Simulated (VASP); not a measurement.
Runs of VASP 6.6.1 on AlAs. The structure is that of space group F-43m (No. 216), or close to it. The cells are those of the table. 

```tsv
task	cell	cutoff (eV)	gap on the mesh (eV)	pressure (GPa)
electric field gradients	a = 4.055 Å, angles 60.0°, 2 atoms	400	1.43	-1.9
electric field gradients	a = 3.921 Å, angles 60.0°, 2 atoms	400	(a)	6.1
electric field gradients	a = 4.023, b = 4.023, c = 4.003 Å, angles 60.2, 60.2, 59.7°, 2 atoms	400	(b)	0.1
electric field gradients	a = 3.976 Å, angles 60.0°, 2 atoms	400	1.33	2.4
single point	a = 3.976 Å, angles 60.0°, 2 atoms	500	1.33	2.4
```

Alike in all rows: level PBEsol; potentials or basis VASP PAW PBE potentials, release 64 (Al, As); no spin polarisation; k mesh 11 × 11 × 11; smearing fermi-dirac 0.05 eV.

Task: Estimate the missing entries.

Result: (a) 1.26; (b) 1.35.

Caveats: the PAW data sets were made with another functional, which shifts forces and pressure a little; an odd mesh through Γ misses points on the zone boundary, where band edges can lie (at least some runs); the cell stands under pressure (at least some runs).

A k mesh can miss the band edges, and the runs leave out spin-orbit coupling on As.

Time and hardware: 5 timed runs behind this (inputs of 2 atoms) needed 18 to 49 s of wall time each (median 19 s), on one MPI rank of AMD EPYC 7R43 (Zen 3). Of these: PBEsol single point, 18 s. Launch command: `mpirun -np 1 vasp_std > vasp.out`. The hosts were shared with other jobs.
